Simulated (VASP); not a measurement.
# HfSi3O2 (R-3m) in VASP: further runs

The runs below take HfSi3O2 through single point, with PBE.

Everything below comes from runs of VASP 6.6.1. Logs are shortened: lines on timing, memory, paths and dates and some standing lists are left out, and cuts for length are marked.

**1. The cell of the first run**

Symmetry: R-3m, No. 166, trigonal system. The conventional cell has a = 5.084 Å, b = 5.084 Å, c = 11.999 Å, α = 90.00°, β = 90.00°, γ = 120.00°. Within 2.7 Å of Hf (site symmetry -3m) lie 2 O at 2.03 Å. Si (site symmetry 3m) has 1 O at 1.66 Å within 2.2 Å. Si (site symmetry -3m) has 2 Si at 2.30 Å and 6 O at 2.94 Å within 3.0 Å. Within 2.2 Å of O (site symmetry 3m) lie 1 Si at 1.66 Å and 1 Hf at 2.03 Å.

The cell was generated, and may not be a known phase.

**2. Single point, PBE**

INCAR reads:

```
PREC = Accurate
ENCUT = 600
EDIFF = 1E-6
ISMEAR = 0
SIGMA = 0.2
LREAL = F
LASPH = T
NELM = 120
ALGO = Normal
ISIF = 2
LWAVE = F
LCHARG = F
GGA = PE
NBANDS = 26
GGA_COMPAT = F
```

KPOINTS reads:

```
regular mesh
0
Gamma
  4 4 4
```

POSCAR reads:

```
HfSi3O2
1.0
    2.5421371102      1.4677035449      3.9996221971
   -2.5421371102      1.4677035449      3.9996221971
    0.0000000000     -2.9354070898      3.9996221971
Hf Si O
1 3 2
Direct
    0.5000000000      0.5000000000      0.5000000000
    0.8079165709      0.8079165709      0.8079165709
    0.1920834291      0.1920834291      0.1920834291
    0.0000000000      0.0000000000      0.0000000000
    0.6693090319      0.6693090319      0.6693090319
    0.3306909681      0.3306909681      0.3306909681
```

Potentials or basis: VASP PAW PBE potentials, release 64 (Hf_pv, Si, O).

Command:

```
$ cat potpaw_PBE.64/Hf_pv/POTCAR potpaw_PBE.64/Si/POTCAR potpaw_PBE.64/O/POTCAR > POTCAR
$ mpirun -np 1 vasp_std > vasp.out
```

OUTCAR:

```text
PREC = Accurate
   ENCUT = 600
   EDIFF = 1E-6
   ISMEAR = 0
   LREAL = F
   LASPH = T
   NELM = 120
   ISIF = 2
   GGA = PE

 ion  position               nearest neighbor table
   1  0.500  0.500  0.500-   5 2.03   6 2.03   3 2.95   3 2.95   2 2.95   2 2.95   3 2.95   2 2.95

   2  0.808  0.808  0.808-   5 1.66   4 2.30   1 2.95   1 2.95   1 2.95   3 3.00   3 3.00   3 3.00

   3  0.192  0.192  0.192-   6 1.66   4 2.30   1 2.95   1 2.95   1 2.95   2 3.00   2 3.00   2 3.00

   4  0.000  0.000  0.000-   2 2.30   3 2.30
   5  0.669  0.669  0.669-   2 1.66   1 2.03
   6  0.331  0.331  0.331-   3 1.66   1 2.03

  LATTYP: Found a trigonal (rhomboedric) cell.
 ALAT       =     4.9612087743
 COS(alpha) =     0.4748868060

  Lattice vectors:

 A1 = (   2.5421371102,   1.4677035449,   3.9996221971)
 A2 = (  -2.5421371102,   1.4677035449,   3.9996221971)
 A3 = (   0.0000000000,  -2.9354070898,   3.9996221971)

Analysis of symmetry for initial positions (statically):
=====================================================================
 Subroutine PRICEL returns:
 Original cell was already a primitive cell.

 Routine SETGRP: Setting up the symmetry group for a
 trigonal (rhombohedral) supercell.

 Subroutine GETGRP returns: Found 12 space group operations
 (whereof 12 operations were pure point group operations)
 out of a pool of 12 trial point group operations.

The static configuration has the point symmetry D_3d.

Analysis of symmetry for dynamics (positions and initial velocities):
=====================================================================
 Subroutine PRICEL returns:
 Original cell was already a primitive cell.

 Routine SETGRP: Setting up the symmetry group for a
 trigonal (rhombohedral) supercell.

 Subroutine GETGRP returns: Found 12 space group operations
 (whereof 12 operations were pure point group operations)
 out of a pool of 12 trial point group operations.

The dynamic configuration has the point symmetry D_3d.

 Subroutine INISYM returns: Found 12 space group operations
 (whereof 12 operations are pure point group operations),
 and found     1 'primitive' translations

----------------------------------------------------------------------------------------

                                     Primitive cell

  volume of cell :      89.5380

  direct lattice vectors                    reciprocal lattice vectors
     2.542137110  1.467703545  3.999622197     0.196684907  0.113556084  0.083341205
    -2.542137110  1.467703545  3.999622197    -0.196684907  0.113556084  0.083341205
     0.000000000 -2.935407090  3.999622197     0.000000000 -0.227112168  0.083341205

  length of vectors
     4.961208774  4.961208774  4.961208774     0.241920841  0.241920841  0.241920841

  position of ions in fractional coordinates (direct lattice)
     0.500000000  0.500000000  0.500000000
     0.807916571  0.807916571  0.807916571
     0.192083429  0.192083429  0.192083429
     0.000000000  0.000000000  0.000000000
     0.669309032  0.669309032  0.669309032
     0.330690968  0.330690968  0.330690968

  ion indices of the primitive-cell ions
   primitive index   ion index
                 1           1
                 2           2
                 3           3
                 4           4
                 5           5
                 6           6

----------------------------------------------------------------------------------------

 KPOINTS: regular mesh

Automatic generation of k-mesh.
 Grid dimensions read from file:
 generate k-points for:    4    4    4

 Generating k-lattice:

  Cartesian coordinates                     Fractional coordinates (reciprocal lattice)
     0.049171227  0.028389021  0.020835301     0.250000000  0.000000000  0.000000000
    -0.049171227  0.028389021  0.020835301     0.000000000  0.250000000  0.000000000
     0.000000000 -0.056778042  0.020835301     0.000000000  0.000000000  0.250000000

  Length of vectors
     0.060480210  0.060480210  0.060480210

  Shift w.r.t. Gamma in fractional coordinates (k-lattice)
     0.000000000  0.000000000  0.000000000

 Subroutine IBZKPT returns following result:
 ===========================================

 Found     13 irreducible k-points:

 Following reciprocal coordinates:
            Coordinates               Weight
  0.000000  0.000000  0.000000      1.000000
  0.250000  0.000000  0.000000      6.000000
  0.500000  0.000000  0.000000      3.000000
  0.250000  0.250000  0.000000      6.000000
  0.500000  0.250000  0.000000     12.000000
 -0.250000  0.250000  0.000000      6.000000
  0.500000  0.500000  0.000000      3.000000
  0.250000  0.250000  0.250000      2.000000
  0.500000  0.250000  0.250000      6.000000
 -0.250000  0.250000  0.250000      6.000000
  0.500000  0.500000  0.250000      6.000000
 -0.250000  0.500000  0.250000      6.000000
  0.500000  0.500000  0.500000      1.000000
   k-points           NKPTS =     13   k-points in BZ     NKDIM =     13   number of bands    NBANDS=     26
   number of dos      NEDOS =    301   number of ions     NIONS =      6
   total plane-waves  NPLWV =  64000
   dimension x,y,z NGX =    40 NGY =   40 NGZ =   40
   dimension x,y,z NGXF=    80 NGYF=   80 NGZF=   80
   ions per type =               1   3   2
   NGX,Y,Z   is equivalent  to a cutoff of  13.40, 13.40, 13.40 a.u.
   NGXF,Y,Z  is equivalent  to a cutoff of  26.81, 26.81, 26.81 a.u.
 SYSTEM =  unknown system
   PREC   = accura    normal or accurate (medium, high low for compatibility)
   ISTART =      0    job   : 0-new  1-cont  2-samecut
   ICHARG =      2    charge: 1-file 2-atom 10-const
   ISPIN  =      1    spin polarized calculation?
   LNONCOLLINEAR =      F non collinear calculations
   LSORBIT =      F    spin-orbit coupling
   LASPH  =      T    aspherical Exc in radial PAW
   ENCUT  =  600.0 eV  44.10 Ry    6.64 a.u.   9.91  9.91  9.91*2*pi/ulx,y,z
   NELM   =    120;   NELMIN=  2; NELMDL= -5     # of ELM steps
   EDIFF  = 0.1E-05   stopping-criterion for ELM
   LREAL  =      F    real-space projection
   EDIFFG = 0.1E-04   stopping-criterion for IOM
   NSW    =      0    number of steps for IOM
   IBRION =     -1    ionic relax: 0-MD 1-quasi-New 2-CG
   NFREE  =      0    steps in history (QN), initial steepest desc. (CG)
   ISIF   =      2    stress and relaxation
   ISYM   =      2    0-nonsym 1-usesym 2-fastsym
   POTIM  = 0.5000    time-step for ionic-motion
   TEBEG  =    0.0;   TEEND  =   0.0 temperature during run
   PSTRESS=    0.0 pullay stress
   NELECT =      34.0000    total number of electrons
   NUPDOWN=      -1.0000    fix difference up-down
   EMIN   =  10.00;   EMAX   =-10.00  energy-range for DOS
   EFERMI =   0.00;   METHOD = LEGACY
   ISMEAR =     0;   SIGMA  =   0.20  broadening in eV -4-tet -1-fermi 0-gaus
   EFERMI_NEDOS =   21; number of points for ismear=-14 and -15
   IALGO  =     38    algorithm
   IMIX   =      4    mixing-type and parameters
     AMIX     =   0.40;   BMIX     =  1.00
     AMIX_MAG =   1.60;   BMIX_MAG =  1.00
  volume/ion in A,a.u.               =      14.92       100.71
  Fermi-wavevector in a.u.,A,eV,Ry     =   1.185492  2.240255 19.121509  1.405391
  Thomas-Fermi vector in A             =   2.321685
   LORBIT       =      0    0 simple, 1 ext, 2 COOP (PROOUT), +10 PAW based schemes
   GGA     = PE    functional components
   LHFCALC =     F    Hartree Fock is set to
   AEXX    =    0.0000 exact exchange contribution
   IVDW    =     0    specifies the selected vdW correction
   LEPSILON=     F    determine dielectric tensor
   LRPA    =     F    only Hartree local field effects (RPA)
 non-spin polarized calculation
 Gauss-broadening in eV      SIGMA  =   0.20
  energy-cutoff  :      600.00
  volume of cell :       89.54
 maximum number of plane-waves:      3002
   NGX = 19   NGY = 19   NGZ = 19

 number of electron      34.0000003 magnetization

 Free energy of the ion-electron system (eV)
  ---------------------------------------------------
  ext. energy  EPLUGINS =         0.00000000
  ---------------------------------------------------
  free energy    TOTEN  =       -40.74365539 eV

  energy without entropy =      -40.68689376  energy(sigma->0) =      -40.71527457

 E-fermi :   6.3761     XC(G=0): -10.6809

 val. band max:        6.3753721899   @ k =   0.5000   0.5000   0.0000
 cond. band min:       6.4292332876   @ k =   0.5000   0.2500   0.2500
 fundamental gap:      0.0538610977
 Fermi energy:         6.3761235076

 k-point     1 :       0.0000    0.0000    0.0000
  band No.  band energies     occupation
      1     -24.9510      2.00000
      2     -24.6154      2.00000
      3     -24.6154      2.00000
      4     -13.8008      2.00000
      5     -12.8087      2.00000
      6      -4.1935      2.00000
[... 18 lines left out ...]
     25      11.4752      0.00000
     26      11.4752      0.00000

 k-point     2 :       0.2500    0.0000    0.0000
  band No.  band energies     occupation
      1     -24.9533      2.00000
      2     -24.6184      2.00000
      3     -24.6159      2.00000
      4     -13.7048      2.00000
      5     -12.8874      2.00000
      6      -3.9629      2.00000
[... 18 lines left out ...]
     25      11.7728      0.00000
     26      12.3183      0.00000

 k-point     3 :       0.5000    0.0000    0.0000
  band No.  band energies     occupation
      1     -24.9556      2.00000
      2     -24.6212      2.00000
      3     -24.6162      2.00000
      4     -13.5867      2.00000
      5     -12.9876      2.00000
      6      -3.6260      2.00000
[... 18 lines left out ...]
     25      12.0827      0.00000
     26      12.2868      0.00000

 k-point     4 :       0.2500    0.2500    0.0000
  band No.  band energies     occupation
      1     -24.9558      2.00000
      2     -24.6179      2.00000
      3     -24.6167      2.00000
      4     -13.6388      2.00000
      5     -12.9382      2.00000
      6      -3.8499      2.00000
[... 18 lines left out ...]
     25      11.6843      0.00000
     26      12.7514      0.00000

 k-point     5 :       0.5000    0.2500    0.0000
  band No.  band energies     occupation
      1     -24.9581      2.00000
      2     -24.6200      2.00000
      3     -24.6179      2.00000
      4     -13.5102      2.00000
      5     -13.0455      2.00000
      6      -3.5948      2.00000
[... 18 lines left out ...]
     25      11.6568      0.00000
     26      12.6306      0.00000

 k-point     6 :      -0.2500    0.2500    0.0000
  band No.  band energies     occupation
      1     -24.9556      2.00000
      2     -24.6200      2.00000
      3     -24.6175      2.00000
      4     -13.5975      2.00000
      5     -12.9739      2.00000
      6      -3.7738      2.00000
[... 18 lines left out ...]
     25      12.0080      0.00000
     26      12.3592      0.00000

 k-point     7 :       0.5000    0.5000    0.0000
  band No.  band energies     occupation
      1     -24.9606      2.00000
      2     -24.6202      2.00000
      3     -24.6180      2.00000
      4     -13.4046      2.00000
      5     -13.1323      2.00000
      6      -3.5398      2.00000
[... 18 lines left out ...]
     25      11.9625      0.00000
     26      12.8469      0.00000

 k-point     8 :       0.2500    0.2500    0.2500
  band No.  band energies     occupation
      1     -24.9586      2.00000
      2     -24.6161      2.00000
      3     -24.6161      2.00000
      4     -13.6071      2.00000
      5     -12.9587      2.00000
      6      -3.9734      2.00000
[... 18 lines left out ...]
     25      11.5374      0.00000
     26      11.5374      0.00000

 k-point     9 :       0.5000    0.2500    0.2500
  band No.  band energies     occupation
      1     -24.9609      2.00000
      2     -24.6190      2.00000
      3     -24.6165      2.00000
      4     -13.4747      2.00000
      5     -13.0677      2.00000
      6      -3.7625      2.00000
[... 18 lines left out ...]
     25      12.1944      0.00000
     26      12.5533      0.00000

 k-point    10 :      -0.2500    0.2500    0.2500
  band No.  band energies     occupation
      1     -24.9581      2.00000
      2     -24.6208      2.00000
      3     -24.6171      2.00000
      4     -13.5189      2.00000
      5     -13.0348      2.00000
      6      -3.5835      2.00000
[... 18 lines left out ...]
     25      12.0135      0.00000
     26      12.4988      0.00000

 k-point    11 :       0.5000    0.5000    0.2500
  band No.  band energies     occupation
      1     -24.9634      2.00000
      2     -24.6185      2.00000
      3     -24.6174      2.00000
      4     -13.3560      2.00000
      5     -13.1657      2.00000
      6      -3.7595      2.00000
[... 18 lines left out ...]
     25      12.0751      0.00000
     26      13.1618      0.00000

 k-point    12 :      -0.2500    0.5000    0.2500
  band No.  band energies     occupation
      1     -24.9606      2.00000
      2     -24.6197      2.00000
      3     -24.6186      2.00000
      4     -13.4131      2.00000
      5     -13.1223      2.00000
      6      -3.2534      2.00000
[... 18 lines left out ...]
     25      11.9926      0.00000
     26      12.4597      0.00000

 k-point    13 :       0.5000    0.5000    0.5000
  band No.  band energies     occupation
      1     -24.9661      2.00000
      2     -24.6167      2.00000
      3     -24.6167      2.00000
      4     -13.2622      2.00000
      5     -13.2436      2.00000
      6      -4.0997      2.00000
[... 18 lines left out ...]
     25      12.1537      0.00000
     26      12.4839      0.00000

------------------------ aborting loop because EDIFF is reached ----------------------------------------

  FORCE on cell =-STRESS in cart. coord.  units (eV):
  Direction    XX          YY          ZZ          XY          YZ          ZX
  --------------------------------------------------------------------------------------
  -------------------------------------------------------------------------------------
  Total       -0.0618052     -0.0618052     -0.6170128      0.0000000      0.0000000     -0.0000000
  in kB       -1.1059320     -1.1059320    -11.0407150      0.0000000      0.0000000     -0.0000000
  external PRESSURE =      -4.4175263 kB  Pullay stress =       0.0000000 kB

 VOLUME and BASIS-vectors are now :
 -----------------------------------------------------------------------------
  energy-cutoff  :      600.00
  volume of cell :       89.54
      direct lattice vectors                 reciprocal lattice vectors
     2.542137110  1.467703545  3.999622197     0.196684907  0.113556084  0.083341205
    -2.542137110  1.467703545  3.999622197    -0.196684907  0.113556084  0.083341205
     0.000000000 -2.935407090  3.999622197     0.000000000 -0.227112168  0.083341205

 POSITION                                       TOTAL-FORCE (eV/Angst)
 -----------------------------------------------------------------------------------
      0.00000      0.00000      5.99943        -0.000000      0.000000     -0.000000
      0.00000      0.00000      9.69408         0.000000      0.000000      0.019150
      0.00000      0.00000      2.30478         0.000000     -0.000000     -0.019150
      0.00000      0.00000      0.00000         0.000000      0.000000     -0.000000
      0.00000      0.00000      8.03095         0.000000      0.000000     -0.226853
      0.00000      0.00000      3.96792         0.000000     -0.000000      0.226853
 -----------------------------------------------------------------------------------
    total drift:                                0.000000      0.000000     -0.000000

  FREE ENERGIE OF THE ION-ELECTRON SYSTEM (eV)
  ---------------------------------------------------
  free  energy   TOTEN  =       -40.7436553895 eV

  energy  without entropy=      -40.6868937601  energy(sigma->0) =      -40.71527457
```

Run time: 32 s. Hardware: 1 thread of Intel Xeon 8481C, shared host; peak memory 0.25 GiB.

Results:

| Property | Result |
| --- | --- |
| Free energy | -40.7437 eV |
| Pressure | -0.4 GPa |
| Largest force | 0.227 eV/Å |
| Band gap on the k mesh | zero (bands 17 and 18 overlap by 1.59 eV) |

Forces in eV/Å, atoms in the order of the input:
```
Hf   0.000  0.000  0.000
Si   0.000  0.000  0.019
Si   0.000  0.000 -0.019
Si   0.000  0.000  0.000
O    0.000  0.000 -0.227
O    0.000  0.000  0.227
```

Stress tensor (GPa, compression positive):
```
-0.11  0.00  0.00
 0.00 -0.11  0.00
 0.00  0.00 -1.10
```

Levels at points of the mesh, in eV from the Fermi level:
```csv
k point,band 13,band 14,band 15,band 16,band 17,band 18,band 19,band 20,band 21,band 22
"(0.00, 0.00, 0.00)",-4.24,-3.02,-2.63,-2.63,-0.43,-0.43,2.47,2.58,2.58,3.25
"(0.50, 0.00, 0.00)",-4.06,-2.30,-2.18,-2.06,-0.77,-0.17,2.21,2.40,3.00,3.52
"(0.50, 0.50, 0.00)",-3.90,-3.69,-1.41,-1.01,-0.74,0.00,1.49,2.78,3.05,3.15
"(0.50, 0.50, 0.50)",-5.31,-2.19,-2.19,-0.70,1.16,1.34,1.34,1.61,1.61,3.62
```

Caveat: the k points lie up to 0.38 Å⁻¹ apart, too coarse for converged energies and pressures of a metal; spin-orbit coupling is left out, which moves the levels of the heavy elements.

(Part 1 of 2 ends here.)

The gap in the log of VASP goes by the Fermi energy; the results here count the filled bands.